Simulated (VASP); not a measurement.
A run of VASP 6.6.1 is set up as follows.

File POSCAR:

```
TaN
1.0
    2.9380000000      0.0000000000      0.0000000000
   -1.4690000000      2.5443826363      0.0000000000
    0.0000000000      0.0000000000      2.8830000000
Ta N
1 1
Direct
    0.0000000000      0.0000000000      0.5000000000
    0.6666666667      0.3333333333      0.0000000000
```

INCAR.step1

```
PREC     = Accurate       # precision mode
ENCUT    = 520            # plane-wave cutoff, eV
EDIFF    = 1E-5           # SCF threshold, eV
ISMEAR   = -1             # smearing method
SIGMA    = 0.05           # smearing width, eV
LREAL    = F              # projectors in reciprocal space
LASPH    = T              # aspherical terms in the spheres
NELM     = 120            # most SCF steps
ALGO     = Normal         # electronic algorithm
ISIF     = 2              # what is computed and relaxed
LWAVE    = T              # write WAVECAR
LCHARG   = F              # write CHGCAR
NBANDS   = 15             # bands
GGA      = PE             # functional
GGA_COMPAT= F
```

Contents of INCAR.step2:

```
PREC     = Accurate       # precision mode
ENCUT    = 520            # plane-wave cutoff, eV
EDIFF    = 1E-6           # SCF threshold, eV
ISMEAR   = -1             # smearing method
SIGMA    = 0.05           # smearing width, eV
LREAL    = F              # projectors in reciprocal space
LASPH    = T              # aspherical terms in the spheres
NELM     = 120            # most SCF steps
ALGO     = Normal         # electronic algorithm
ISIF     = 2              # what is computed and relaxed
LWAVE    = F              # write WAVECAR
LCHARG   = F              # write CHGCAR
GGA      = PS             # functional
LHFCALC  = T              # exact exchange
AEXX     = 0.25           # exact-exchange fraction
PRECFOCK = Normal       
NBANDS   = 15             # bands
ISTART   = 1            
GGA_COMPAT= F
```

File KPOINTS:

```
Automatic mesh
0
Gamma
  5 5 5
```

Potentials or basis: VASP PAW PBE potentials, release 64 (Ta_pv, N).

Launch:

```bash
$ cat potpaw_PBE.64/Ta_pv/POTCAR potpaw_PBE.64/N/POTCAR > POTCAR
$ cp INCAR.step1 INCAR
$ mpirun -np 1 vasp_std > vasp.out
$ cp INCAR.step2 INCAR
$ mpirun -np 1 vasp_std > vasp.out
```

(1) Predict the pressure.

(2) What does it give for the band gap on the k mesh?

## Answers

(1) -10.8 GPa.

(2) 0.71 eV.

Caveat: the k points lie up to 0.49 Å⁻¹ apart; the PAW data sets were made with another functional, which shifts forces and pressure a little; spin-orbit coupling is left out, which moves the levels of the heavy elements.

The VASP run behind this (2 atoms in its input) took 23 min on one MPI rank of Intel Xeon 6975P-C (Granite Rapids). The host was shared with other jobs, which can slow a run.
